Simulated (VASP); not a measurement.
# ZnS (P6_3mc) in VASP: elastic constants with PBE

Aim: the elastic constants of ZnS with PBE.

Everything below comes from runs of VASP 6.6.1. Logs are shortened: lines on timing, memory, paths and dates and some standing lists are left out, and cuts for length are marked.

## 1. The cell of the first run

The structure is hexagonal, space group P6_3mc (No. 186). Conventional cell: a = 3.811 Å, b = 3.811 Å, c = 6.234 Å, α = 90.00°, β = 90.00°, γ = 120.00°. Within 3.1 Å of Zn (site symmetry 3m) lie 4 S at 2.31 to 2.40 Å. Within 3.1 Å of S (site symmetry 3m) lie 4 Zn at 2.31 to 2.40 Å.

## 2. Elastic constants, PBE

Input file INCAR:

```
ALGO     = Normal         # electronic algorithm
EDIFF    = 1E-8           # SCF threshold, eV
ENCUT    = 600            # plane-wave cutoff, eV
GGA      = PE             # functional
IBRION   = 6              # ionic algorithm
ISIF     = 3              # what is computed and relaxed
ISMEAR   = 0              # smearing method
LASPH    = T              # aspherical terms in the spheres
LCHARG   = F              # write CHGCAR
LREAL    = F              # projectors in reciprocal space
LWAVE    = F              # write WAVECAR
NELM     = 100            # most SCF steps
NFREE    = 2            
NSW      = 1              # ionic steps
POTIM    = 0.015          # step
PREC     = Accurate       # precision mode
SIGMA    = 0.01           # smearing width, eV
```

Input file KPOINTS:

```
k-points
0
Gamma
  7 7 4
```

Input file POSCAR:

```
ZnS
1.0
    3.8110000000      0.0000000000      0.0000000000
   -1.9055000000      3.3004228138      0.0000000000
    0.0000000000      0.0000000000      6.2340000000
Zn S
2 2
Direct
    0.6666666667      0.3333333333      0.5000000000
    0.3333333333      0.6666666667      0.0000000000
    0.6666666667      0.3333333333      0.8850000000
    0.3333333333      0.6666666667      0.3850000000
```

Potentials or basis: VASP PAW PBE potentials, release 64 (Zn, S).

Command:

```sh
> cat potpaw_PBE.64/Zn/POTCAR potpaw_PBE.64/S/POTCAR > POTCAR
> mpirun -np 1 vasp_std > vasp.out
```

OUTCAR:

```text
EDIFF = 1E-8
   ENCUT = 600
   GGA = PE
   IBRION = 6
   ISIF = 3
   ISMEAR = 0
   LASPH = T
   LREAL = F
   NELM = 100
   NFREE = 2
   NSW = 1
   POTIM = 0.015
   PREC = Accurate

 ion  position               nearest neighbor table
   1  0.667  0.333  0.500-   4 2.31   4 2.31   4 2.31   3 2.40
   2  0.333  0.667  0.000-   3 2.31   3 2.31   3 2.31   4 2.40
   3  0.667  0.333  0.885-   2 2.31   2 2.31   2 2.31   1 2.40
   4  0.333  0.667  0.385-   1 2.31   1 2.31   1 2.31   2 2.40

  LATTYP: Found a hexagonal cell.
 ALAT       =     3.8110000000
 C/A-ratio  =     1.6357911309

  Lattice vectors:

 A1 = (   3.8110000000,   0.0000000000,   0.0000000000)
 A2 = (  -1.9055000000,   3.3004228138,   0.0000000000)
 A3 = (   0.0000000000,   0.0000000000,   6.2340000000)

Analysis of symmetry for initial positions (statically):
=====================================================================
 Subroutine PRICEL returns:
 Original cell was already a primitive cell.

 Routine SETGRP: Setting up the symmetry group for a
 hexagonal supercell.

 Subroutine GETGRP returns: Found 12 space group operations
 (whereof  6 operations were pure point group operations)
 out of a pool of 24 trial point group operations.

The static configuration has the point symmetry C_3v.
 The point group associated with its full space group is C_6v.

Analysis of symmetry for dynamics (positions and initial velocities):
=====================================================================
 Subroutine PRICEL returns:
 Original cell was already a primitive cell.

 Routine SETGRP: Setting up the symmetry group for a
 hexagonal supercell.

 Subroutine GETGRP returns: Found 12 space group operations
 (whereof  6 operations were pure point group operations)
 out of a pool of 24 trial point group operations.

The dynamic configuration has the point symmetry C_3v.
 The point group associated with its full space group is C_6v.

 Subroutine INISYM returns: Found 12 space group operations
 (whereof  6 operations are pure point group operations),
 and found     1 'primitive' translations

----------------------------------------------------------------------------------------

                                     Primitive cell

  volume of cell :      78.4107

  direct lattice vectors                    reciprocal lattice vectors
     3.811000000  0.000000000  0.000000000     0.262398321  0.151495741  0.000000000
    -1.905500000  3.300422814  0.000000000     0.000000000  0.302991482  0.000000000
     0.000000000  0.000000000  6.234000000     0.000000000  0.000000000  0.160410651

  length of vectors
     3.811000000  3.811000000  6.234000000     0.302991482  0.302991482  0.160410651

  position of ions in fractional coordinates (direct lattice)
     0.666666667  0.333333333  0.500000000
     0.333333333  0.666666667  0.000000000
     0.666666667  0.333333333  0.885000000
     0.333333333  0.666666667  0.385000000

  ion indices of the primitive-cell ions
   primitive index   ion index
                 1           1
                 2           2
                 3           3
                 4           4

----------------------------------------------------------------------------------------

 KPOINTS: k-points

Automatic generation of k-mesh.
 Grid dimensions read from file:
 generate k-points for:    7    7    4

 Generating k-lattice:

  Cartesian coordinates                     Fractional coordinates (reciprocal lattice)
     0.037485474  0.021642249  0.000000000     0.142857143  0.000000000  0.000000000
     0.000000000  0.043284497  0.000000000     0.000000000  0.142857143  0.000000000
[... 74 lines left out ...]
   IALGO  =     38    algorithm
   IMIX   =      4    mixing-type and parameters
     AMIX     =   0.40;   BMIX     =  1.00
     AMIX_MAG =   1.60;   BMIX_MAG =  1.00
  volume/ion in A,a.u.               =      19.60       132.29
  Fermi-wavevector in a.u.,A,eV,Ry     =   1.262943  2.386617 21.701647  1.595026
  Thomas-Fermi vector in A             =   2.396326
   LORBIT       =      0    0 simple, 1 ext, 2 COOP (PROOUT), +10 PAW based schemes
   GGA     = PE    functional components
   LHFCALC =     F    Hartree Fock is set to
   AEXX    =    0.0000 exact exchange contribution
   IVDW    =     0    specifies the selected vdW correction
   LEPSILON=     F    determine dielectric tensor
   LRPA    =     F    only Hartree local field effects (RPA)
 finite differences with symmetry
 non-spin polarized calculation
 Gauss-broadening in eV      SIGMA  =   0.01
  energy-cutoff  :      600.00
  volume of cell :       78.41
 maximum number of plane-waves:      2647
   NGX = 15   NGY = 15   NGZ = 25

--------------------------------------- Ionic step        1  -------------------------------------------

 number of electron      36.0000045 magnetization

 Free energy of the ion-electron system (eV)
  ---------------------------------------------------
  ext. energy  EPLUGINS =         0.00000000
  ---------------------------------------------------
  free energy    TOTEN  =       -13.65325208 eV

  energy without entropy =      -13.65325208  energy(sigma->0) =      -13.65325208

------------------------ aborting loop because EDIFF is reached ----------------------------------------

  FORCE on cell =-STRESS in cart. coord.  units (eV):
  Direction    XX          YY          ZZ          XY          YZ          ZX
  --------------------------------------------------------------------------------------
  -------------------------------------------------------------------------------------
  Total        1.5599768      1.5599768      0.5454603      0.0000000      0.0000000      0.0000000
  in kB       31.8752345     31.8752345     11.1454713      0.0000000      0.0000000      0.0000000
  external PRESSURE =      24.9653134 kB  Pullay stress =       0.0000000 kB
[... 95 lines left out ...]
  FREE ENERGIE OF THE ION-ELECTRON SYSTEM (eV)
  ---------------------------------------------------
  free  energy   TOTEN  =       -13.6201348593 eV

  energy  without entropy=      -13.6201348593  energy(sigma->0) =      -13.62013486

[... ionic steps 4 to 18 ...]

--------------------------------------- Ionic step       19  -------------------------------------------

 number of electron      36.0000044 magnetization

------------------------ aborting loop because EDIFF is reached ----------------------------------------
[... 71 lines left out ...]
--------------------------------------- Ionic step       21  -------------------------------------------

 number of electron      36.0000045 magnetization

 Free energy of the ion-electron system (eV)
  ---------------------------------------------------
  ext. energy  EPLUGINS =         0.00000000
  ---------------------------------------------------
  free energy    TOTEN  =       -13.65719395 eV

  energy without entropy =      -13.65719395  energy(sigma->0) =      -13.65719395

 E-fermi :   2.2064     XC(G=0):  -9.6513

 val. band max:        2.1577066680   @ k =   0.0000   0.0000   0.0000
 cond. band min:       4.4136172164   @ k =   0.0000   0.0000   0.0000
 fundamental gap:      2.2559105485
 Fermi energy:         2.2064393746

 k-point     1 :       0.0000    0.0000    0.0000
  band No.  band energies     occupation
      1     -11.0298      2.00000
      2     -10.1037      2.00000
      3      -4.2033      2.00000
      4      -4.2033      2.00000
      5      -4.1403      2.00000
      6      -4.1352      2.00000
[... 589 lines left out ...]
     21       8.6250      0.00000
     22       8.6569      0.00000

 [... further k-points ...]

------------------------ aborting loop because EDIFF is reached ----------------------------------------

  FORCE on cell =-STRESS in cart. coord.  units (eV):
  Direction    XX          YY          ZZ          XY          YZ          ZX
  --------------------------------------------------------------------------------------
  -------------------------------------------------------------------------------------
  Total        1.5032331      1.5032331      0.6129109     -0.0000000      0.0000000      0.0000000
  in kB       30.7157826     30.7157826     12.5236974     -0.0000000      0.0000000      0.0000000
  external PRESSURE =      24.6517542 kB  Pullay stress =       0.0000000 kB
[... 19 lines left out ...]
  FREE ENERGIE OF THE ION-ELECTRON SYSTEM (eV)
  ---------------------------------------------------
  free  energy   TOTEN  =       -13.6571939507 eV

  energy  without entropy=      -13.6571939507  energy(sigma->0) =      -13.65719395

 INTERNAL STRAIN TENSORS FROM STRAINED CELLS
 ============================================

 INTERNAL STRAIN TENSOR FOR ION    1 for displacements in x,y,z  (eV/Angst):
          X           Y           Z          XY          YZ          ZX
  --------------------------------------------------------------------------------
  x    -0.00000     0.00000    -0.00000     5.87895    -0.00000    -3.81551
  y     5.89623    -5.90846    -0.00000    -0.00003    -4.13679     0.00001
  z    -3.80123    -3.80490     3.99871    -0.00127    -0.00096    -0.00000

 INTERNAL STRAIN TENSORS FROM DISPLACED ATOMS
 ============================================

 INTERNAL STRAIN TENSOR FOR ION    1 for displacements in x,y,z  (eV/Angst):
          X           Y           Z          XY          YZ          ZX
  --------------------------------------------------------------------------------
  x     0.00000    -0.00000     0.00000     5.87609     0.00000    -3.81886
  y     5.87609    -5.87609     0.00000     0.00000    -3.81887     0.00000
  z    -3.76102    -3.76102     4.30759     0.00000     0.00000    -0.00000

 INTERNAL STRAIN TENSOR FOR ION    4 for displacements in x,y,z  (eV/Angst):
          X           Y           Z          XY          YZ          ZX
  --------------------------------------------------------------------------------
  x     0.00000     0.00000    -0.00000    -7.34970     0.00000     3.80996
  y    -7.34970     7.34970     0.00000     0.00000     3.80997     0.00000
  z     3.77909     3.77909    -4.27213    -0.00000    -0.00000     0.00000

 Eigenvectors and eigenvalues of the dynamical matrix
 ----------------------------------------------------

   1 f  =    9.336419 THz    58.662451 2PiTHz  311.429416 cm-1    38.612309 meV
             X         Y         Z           dx          dy          dz
      1.905500  1.100141  3.117000     0.000000   -0.000000   -0.087539
     -0.000000  2.200282  0.000000    -0.000000    0.000000    0.087539
      1.905500  1.100141  5.517090     0.000000   -0.000000    0.701667
     -0.000000  2.200282  2.400090    -0.000000    0.000000   -0.701667
[... 71 lines left out ...]
  12 f/i=    0.018180 THz     0.114230 2PiTHz    0.606430 cm-1     0.075188 meV
             X         Y         Z           dx          dy          dz
      1.905500  1.100141  3.117000    -0.000000    0.000000    0.578157
     -0.000000  2.200282  0.000000    -0.000000    0.000000    0.578157
      1.905500  1.100141  5.517090    -0.000000    0.000000    0.407105
     -0.000000  2.200282  2.400090    -0.000000    0.000000    0.407105

--------------------------------------------------------------------------------------------------------

 ELASTIC MODULI CONTR FROM IONIC RELAXATION (kBar)
 Direction    XX          YY          ZZ          XY          YZ          ZX
 --------------------------------------------------------------------------------
 XX        -408.4747    140.6914    152.3551     -0.0000      0.0000      0.0000
 YY         140.6914   -408.4747    152.3551     -0.0000     -0.0000     -0.0000
 ZZ         152.3551    152.3551   -173.3645      0.0000      0.0000     -0.0000
 XY          -0.0000     -0.0000      0.0000   -274.5831      0.0000      0.0000
 YZ           0.0000     -0.0000      0.0000      0.0000    -85.5984     -0.0000
 ZX           0.0000     -0.0000     -0.0000     -0.0000     -0.0000    -85.5981
 --------------------------------------------------------------------------------

 TOTAL ELASTIC MODULI (kBar)
 Direction    XX          YY          ZZ          XY          YZ          ZX
 --------------------------------------------------------------------------------
 XX        1269.9613    622.7806    449.4477     -0.0000      0.0000      0.0000
 YY         622.7806   1269.9613    449.4477     -0.0000     -0.0000     -0.0000
 ZZ         449.4477    449.4477   1302.3491      0.0000      0.0000     -0.0000
 XY          -0.0000     -0.0000      0.0000    323.5903      0.0000      0.0000
 YZ           0.0000     -0.0000      0.0000      0.0000    278.4681     -0.0000
 ZX           0.0000     -0.0000     -0.0000     -0.0000     -0.0000    278.4684
 --------------------------------------------------------------------------------
```

Run time: 28 min. Hardware: 1 thread of Intel Xeon Platinum 8488C (Sapphire Rapids), shared host; peak memory 0.42 GiB.

Results:

```
Voigt bulk modulus                                      : 79 GPa
Highest phonon frequency at Γ, LO-TO splitting left out : 311 cm⁻¹
```

Phonon frequencies in cm⁻¹ (negative: imaginary):
```
              q point                               frequencies
(0.000, 0.000, 0.000)  -1 0 0 75 75 180 234 296 296 301 301 311
```

Elastic tensor in Voigt notation (GPa, in the Cartesian axes of the cell as first typed):
```
130  65  47   0   0   0
 65 130  47   0   0   0
 47  47 131   0   0   0
  0   0   0  28   0   0
  0   0   0   0  28   0
  0   0   0   0   0  32
```

Clamped-ion elastic tensor (GPa):
```
171  51  32   0   0   0
 51 171  32   0   0   0
 32  32 149   0   0   0
  0   0   0  36   0   0
  0   0   0   0  36   0
  0   0   0   0   0  60
```

Pressure term: the pressures along x, y and z are 3.2, 3.2 and 1.1 GPa, from the first "in kB" line of OUTCAR. By the convention of its IBRION = 6 tables, VASP leaves the pressure out of the nine constants of the upper-left block (C11, C12, …, C33). The slopes of stress against strain, which give the moduli and decide stability, include it. So each of those nine had the mean of the pressures along its two axes added, and the others, such as C44, are unchanged. For a stress that isn't hydrostatic this is approximate, and the constants may still be off by about 2.1 GPa. That makes C11 130 GPa in place of 127, and the Voigt bulk modulus 79 GPa in place of 77. The table in the OUTCAR excerpt is as VASP printed it.

Caveat: the cell is under stress, which shifts elastic constants.
